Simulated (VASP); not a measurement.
# H2Os (P6/mmm) in VASP: single point with PBE

Aim: the single point of H2Os with PBE.

All numbers are computed with VASP 6.6.1; they aren't measurements. Logs are shortened: lines on timing, memory, paths and dates and some standing lists are left out, and cuts for length are marked.

## (1) The cell of the first run

The structure is hexagonal, space group P6/mmm (No. 191). The conventional cell has a = 2.506 Å, b = 2.506 Å, c = 8.238 Å, α = 90.00°, β = 90.00°, γ = 120.00°. H (site symmetry -6m2) has 3 H at 1.45 Å within 1.9 Å. Os (site symmetry 6/mmm) has 6 Os at 2.51 Å within 3.3 Å.

## (2) Single point, PBE

The input, INCAR:

```
SYSTEM = H2Os
PREC = Accurate ; ENCUT = 600
EDIFF = 1E-6 ; ISMEAR = -5
SIGMA = 0.1 ; LREAL = .FALSE.
LASPH = .TRUE. ; NELM = 120
ALGO = Normal ; ISIF = 2
LWAVE = .FALSE. ; LCHARG = .FALSE.
GGA = PE ; NBANDS = 12
GGA_COMPAT = .FALSE.
```

The input, KPOINTS:

```
Automatic mesh
0
G
  21 21 6
  0 0 0
```

The input, POSCAR:

```
H2Os
1.0
    2.5056492274      0.0000000000      0.0000000000
   -1.2528246137      2.1699558839      0.0000000000
    0.0000000000      0.0000000000      8.2382316449
H Os
2 1
Direct
    0.3333333333      0.6666666667      0.5000000000
    0.6666666667      0.3333333333      0.5000000000
    0.0000000000      0.0000000000      0.0000000000
```

Potentials or basis: VASP PAW PBE potentials, release 64 (H, Os).

The run is started by

```
$ cat potpaw_PBE.64/H/POTCAR potpaw_PBE.64/Os/POTCAR > POTCAR
$ mpirun -np 1 vasp_std > vasp.out
```

OUTCAR:

```text
SYSTEM = H2Os
   PREC = Accurate
   ENCUT = 600
   EDIFF = 1E-6
   ISMEAR = -5
   LREAL = .FALSE.
   LASPH = .TRUE.
   NELM = 120
   ISIF = 2
   GGA = PE

 ion  position               nearest neighbor table
   1  0.333  0.667  0.500-
   2  0.667  0.333  0.500-
   3  0.000  0.000  0.000-

  LATTYP: Found a hexagonal cell.
 ALAT       =     2.5056492274
 C/A-ratio  =     3.2878631034

  Lattice vectors:

 A1 = (   2.5056492274,   0.0000000000,   0.0000000000)
 A2 = (  -1.2528246137,   2.1699558839,   0.0000000000)
 A3 = (   0.0000000000,   0.0000000000,   8.2382316449)

Analysis of symmetry for initial positions (statically):
=====================================================================
 Subroutine PRICEL returns:
 Original cell was already a primitive cell.

 Routine SETGRP: Setting up the symmetry group for a
 hexagonal supercell.

 Subroutine GETGRP returns: Found 24 space group operations
 (whereof 24 operations were pure point group operations)
 out of a pool of 24 trial point group operations.

The static configuration has the point symmetry D_6h.

Analysis of symmetry for dynamics (positions and initial velocities):
=====================================================================
 Subroutine PRICEL returns:
 Original cell was already a primitive cell.

 Routine SETGRP: Setting up the symmetry group for a
 hexagonal supercell.

 Subroutine GETGRP returns: Found 24 space group operations
 (whereof 24 operations were pure point group operations)
 out of a pool of 24 trial point group operations.

The dynamic configuration has the point symmetry D_6h.

 Subroutine INISYM returns: Found 24 space group operations
 (whereof 24 operations are pure point group operations),
 and found     1 'primitive' translations

----------------------------------------------------------------------------------------

                                     Primitive cell

  volume of cell :      44.7925

  direct lattice vectors                    reciprocal lattice vectors
     2.505649227  0.000000000  0.000000000     0.399098161  0.230419431  0.000000000
    -1.252824614  2.169955884  0.000000000     0.000000000  0.460838862  0.000000000
     0.000000000  0.000000000  8.238231645     0.000000000  0.000000000  0.121385273

  length of vectors
     2.505649227  2.505649227  8.238231645     0.460838862  0.460838862  0.121385273

  position of ions in fractional coordinates (direct lattice)
     0.333333333  0.666666667  0.500000000
     0.666666667  0.333333333  0.500000000
     0.000000000  0.000000000  0.000000000

  ion indices of the primitive-cell ions
   primitive index   ion index
                 1           1
                 2           2
                 3           3

----------------------------------------------------------------------------------------

 KPOINTS: Automatic mesh

Automatic generation of k-mesh.
 Grid dimensions read from file:
 generate k-points for:   21   21    6

 Generating k-lattice:

  Cartesian coordinates                     Fractional coordinates (reciprocal lattice)
     0.019004674  0.010972354  0.000000000     0.047619048 -0.000000000  0.000000000
     0.000000000  0.021944708  0.000000000     0.000000000  0.047619048  0.000000000
     0.000000000  0.000000000  0.020230879     0.000000000  0.000000000  0.166666667

  Length of vectors
     0.021944708  0.021944708  0.020230879

  Shift w.r.t. Gamma in fractional coordinates (k-lattice)
     0.000000000  0.000000000  0.000000000

 TETIRR: Found   2688 inequivalent tetrahedra from    15876

 Subroutine IBZKPT returns following result:
 ===========================================

 Found    192 irreducible k-points:

 Following reciprocal coordinates:
            Coordinates               Weight
  0.000000  0.000000  0.000000      1.000000
  0.047619  0.000000  0.000000      6.000000
  0.095238  0.000000  0.000000      6.000000
  0.142857  0.000000  0.000000      6.000000
  0.190476  0.000000  0.000000      6.000000
  0.238095  0.000000  0.000000      6.000000
[... 16 lines left out ...]
  0.142857  0.095238  0.000000     12.000000
  0.190476  0.095238  0.000000     12.000000
 [... further k-points ...]
   k-points           NKPTS =    192   k-points in BZ     NKDIM =    192   number of bands    NBANDS=     12
   number of dos      NEDOS =    301   number of ions     NIONS =      3
   total plane-waves  NPLWV =  28000
   dimension x,y,z NGX =    20 NGY =   20 NGZ =   70
   dimension x,y,z NGXF=    40 NGYF=   40 NGZF=  140
   ions per type =               2   1
   NGX,Y,Z   is equivalent  to a cutoff of  13.27, 13.27, 14.13 a.u.
   NGXF,Y,Z  is equivalent  to a cutoff of  26.54, 26.54, 28.25 a.u.
 SYSTEM =  H2Os
   PREC   = accura    normal or accurate (medium, high low for compatibility)
   ISTART =      0    job   : 0-new  1-cont  2-samecut
   ICHARG =      2    charge: 1-file 2-atom 10-const
   ISPIN  =      1    spin polarized calculation?
   LNONCOLLINEAR =      F non collinear calculations
   LSORBIT =      F    spin-orbit coupling
   LASPH  =      T    aspherical Exc in radial PAW
   ENCUT  =  600.0 eV  44.10 Ry    6.64 a.u.   5.00  5.00 16.45*2*pi/ulx,y,z
   NELM   =    120;   NELMIN=  2; NELMDL= -5     # of ELM steps
   EDIFF  = 0.1E-05   stopping-criterion for ELM
   LREAL  =      F    real-space projection
   EDIFFG = 0.1E-04   stopping-criterion for IOM
   NSW    =      0    number of steps for IOM
   IBRION =     -1    ionic relax: 0-MD 1-quasi-New 2-CG
   NFREE  =      0    steps in history (QN), initial steepest desc. (CG)
   ISIF   =      2    stress and relaxation
   ISYM   =      2    0-nonsym 1-usesym 2-fastsym
   POTIM  = 0.5000    time-step for ionic-motion
   TEBEG  =    0.0;   TEEND  =   0.0 temperature during run
   PSTRESS=    0.0 pullay stress
   NELECT =      10.0000    total number of electrons
   NUPDOWN=      -1.0000    fix difference up-down
   EMIN   =  10.00;   EMAX   =-10.00  energy-range for DOS
   EFERMI =   0.00;   METHOD = LEGACY
   ISMEAR =    -5;   SIGMA  =   0.10  broadening in eV -4-tet -1-fermi 0-gaus
   EFERMI_NEDOS =   21; number of points for ismear=-14 and -15
   IALGO  =     38    algorithm
   IMIX   =      4    mixing-type and parameters
     AMIX     =   0.40;   BMIX     =  1.00
     AMIX_MAG =   1.60;   BMIX_MAG =  1.00
  volume/ion in A,a.u.               =      14.93       100.76
  Fermi-wavevector in a.u.,A,eV,Ry     =   0.993131  1.876745 13.419545  0.986309
  Thomas-Fermi vector in A             =   2.124991
   LORBIT       =      0    0 simple, 1 ext, 2 COOP (PROOUT), +10 PAW based schemes
   GGA     = PE    functional components
   LHFCALC =     F    Hartree Fock is set to
   AEXX    =    0.0000 exact exchange contribution
   IVDW    =     0    specifies the selected vdW correction
   LEPSILON=     F    determine dielectric tensor
   LRPA    =     F    only Hartree local field effects (RPA)
 non-spin polarized calculation
 Fermi weights with tetrahedron method with Bloechl corrections
  energy-cutoff  :      600.00
  volume of cell :       44.79
 maximum number of plane-waves:      1518
 NGX is ok and might be reduce to    20

 number of electron      10.0000001 magnetization

 Free energy of the ion-electron system (eV)
  ---------------------------------------------------
  ext. energy  EPLUGINS =         0.00000000
  ---------------------------------------------------
  free energy    TOTEN  =       -13.85746310 eV

  energy without entropy =      -13.85746310  energy(sigma->0) =      -13.85746310

 E-fermi :  -0.1549     XC(G=0):  -8.3048

 val. band max:       -0.1536698630   @ k =   0.4762   0.0000   0.1667
 cond. band min:      -0.1495793152   @ k =   0.4762   0.0000   0.3333
 fundamental gap:      0.0040905478
 Fermi energy:        -0.1548875710

 k-point     1 :       0.0000    0.0000    0.0000
  band No.  band energies     occupation
      1      -8.6985      2.00000
      2      -7.5901      2.00000
      3      -2.9550      2.00000
      4      -2.4916      2.00000
      5      -2.4916      2.00000
      6       0.3039      0.00000
      7       1.9886      0.00000
      8       1.9886      0.00000
      9       6.1892      0.00000
     10       8.4386      0.00000
     11      13.7145      0.00000
     12      16.0523      0.00000

 k-point     2 :       0.0476    0.0000    0.0000
  band No.  band energies     occupation
      1      -8.5601      2.00000
      2      -7.5236      2.00000
      3      -2.9069      2.00000
      4      -2.5902      2.00000
      5      -2.3804      2.00000
      6       0.0545      0.21085
      7       1.9542      0.00000
      8       2.1521      0.00000
      9       6.3448      0.00000
     10       8.4929      0.00000
     11      13.4462      0.00000
     12      16.1866      0.00000

 k-point     3 :       0.0952    0.0000    0.0000
  band No.  band energies     occupation
      1      -8.1613      2.00000
      2      -7.3241      2.00000
      3      -2.8617      2.00000
      4      -2.7532      2.00000
      5      -2.0503      2.00000
      6      -0.5196      2.06770
      7       1.8553      0.00000
      8       2.5129      0.00000
      9       6.7716      0.00000
     10       8.6549      0.00000
     11      12.6933      0.00000
     12      16.5767      0.00000
[... 286 lines left out ...]
 k-point    23 :       0.1429    0.0952    0.0000
  band No.  band energies     occupation
      1      -6.5184      2.00000
      2      -6.3024      2.00000
      3      -3.7586      2.00000
      4      -2.1403      2.00000
      5      -2.0991      2.00000
      6      -0.2491      1.32524
      7       1.2984      0.00000
      8       3.7771      0.00000
      9       8.4331      0.00000
     10       9.4358      0.00000
     11       9.7886      0.00000
     12      17.8351      0.00000

 k-point    24 :       0.1905    0.0952    0.0000
  band No.  band energies     occupation
      1      -5.9652      2.00000
      2      -5.7464      2.00000
      3      -3.7058      2.00000
      4      -2.7325      2.00000
      5      -1.7320      2.00000
      6       0.7767     -0.15120
      7       1.0190      0.00000
      8       4.4238      0.00000
      9       8.3937      0.00000
     10       9.2226      0.00000
     11       9.9163      0.00000
     12      16.6547      0.00000

 [... further k-points ...]
[... 5 lines left out ...]
  --------------------------------------------------------------------------------------
  -------------------------------------------------------------------------------------
  Total       -0.1424598     -0.1424598     -0.0044234      0.0000000     -0.0000000      0.0000000
  in kB       -5.0956282     -5.0956282     -0.1582192      0.0000000     -0.0000000      0.0000000
  external PRESSURE =      -3.4498252 kB  Pullay stress =       0.0000000 kB

 VOLUME and BASIS-vectors are now :
 -----------------------------------------------------------------------------
  energy-cutoff  :      600.00
  volume of cell :       44.79
      direct lattice vectors                 reciprocal lattice vectors
     2.505649227  0.000000000  0.000000000     0.399098161  0.230419431  0.000000000
    -1.252824614  2.169955884  0.000000000     0.000000000  0.460838862  0.000000000
     0.000000000  0.000000000  8.238231645     0.000000000  0.000000000  0.121385273

 POSITION                                       TOTAL-FORCE (eV/Angst)
 -----------------------------------------------------------------------------------
     -0.00000      1.44664      4.11912         0.000000     -0.000000      0.000000
      1.25282      0.72332      4.11912        -0.000000      0.000000      0.000000
      0.00000      0.00000      0.00000         0.000000      0.000000      0.000000
 -----------------------------------------------------------------------------------
    total drift:                               -0.000000      0.000000      0.000000

  FREE ENERGIE OF THE ION-ELECTRON SYSTEM (eV)
  ---------------------------------------------------
  free  energy   TOTEN  =       -13.8574631037 eV

  energy  without entropy=      -13.8574631037  energy(sigma->0) =      -13.85746310
```

Wall time 2.4 min (1 thread of Intel Xeon (Emerald Rapids), shared host); peak memory 0.28 GiB.

What came out:

```
Free energy            : -13.8575 eV
Pressure               : -0.3 GPa
Band gap on the k mesh : zero (bands 5 and 6 overlap by 1.98 eV)
```

Caveat: spin-orbit coupling is left out, which moves the levels of the heavy elements; tetrahedron occupations give inexact forces and stress in metals.
